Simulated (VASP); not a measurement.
**SnO: relaxation of cell and atoms with PBE+D3(BJ)**

The system is SnO.

```
Sn O
1.0
     3.10333    0.00000    0.00000
     0.00000    3.10333    0.00000
     0.00000    0.00000    3.10333
Sn O
1 1
Direct
  0.00000 0.00000 0.00000
  0.50000 0.50000 0.50000
```

```yaml
Program: VASP 6.6.1
Task: relaxation of cell and atoms
Functional: PBE
Dispersion: D3(BJ)
Potentials_or_basis: VASP PAW PBE potentials, release 64 (Sn_d, O)
Cutoff: 600 eV
k_mesh: 12 × 12 × 12
Occupations: gaussian, width 0.1 eV
Spin: no spin polarisation
Dipole_correction: no
Further_INCAR_settings: ALGO = Normal; EDIFF = 1e-07; IBRION = 2; EDIFFG = -0.025; NSW = 90; ISIF = 3
```

```
Pressure after relaxing    : 0.0 GPa
Band gap on the k mesh     : zero (band 10 reaches 8.51 eV, above the bottom of band 11 at 8.38 eV)
Dispersion energy per atom : -0.278 eV
```

Final structure:
```xyz
2
Lattice="3.1033 0.0000 0.0000 0.0000 3.1033 0.0000 0.0000 0.0000 3.1033" Properties=species:S:1:pos:R:3 pbc="T T T"
Sn    0.0000    0.0000    0.0000
O     1.5517    1.5517    1.5517
```

Levels at points of the mesh, in eV from the Fermi level:
```
           k point  band 8  band 9  band 10  band 11  band 12  band 13
(0.00, 0.00, 0.00)   -2.67   -2.67    -2.67     7.97     7.97     8.04
(0.50, 0.00, 0.00)   -1.91   -1.91    -1.17     0.39     7.15     7.15
(0.50, 0.50, 0.00)   -5.67   -4.86    -1.77     3.39     3.39     8.60
(0.50, 0.50, 0.50)   -3.48   -3.48    -1.32    -0.14    -0.14    -0.14
```

Run time: 28 s on 1 thread of AMD EPYC 9R14 (Zen 4) (shared host), peak memory 0.17 GiB.

Caveat: the relaxation stopped at its first step, so nothing moved; spin-orbit coupling is left out, which moves the levels of the heavy elements; pairwise dispersion overbinds metals, which lowers pressure and volume.
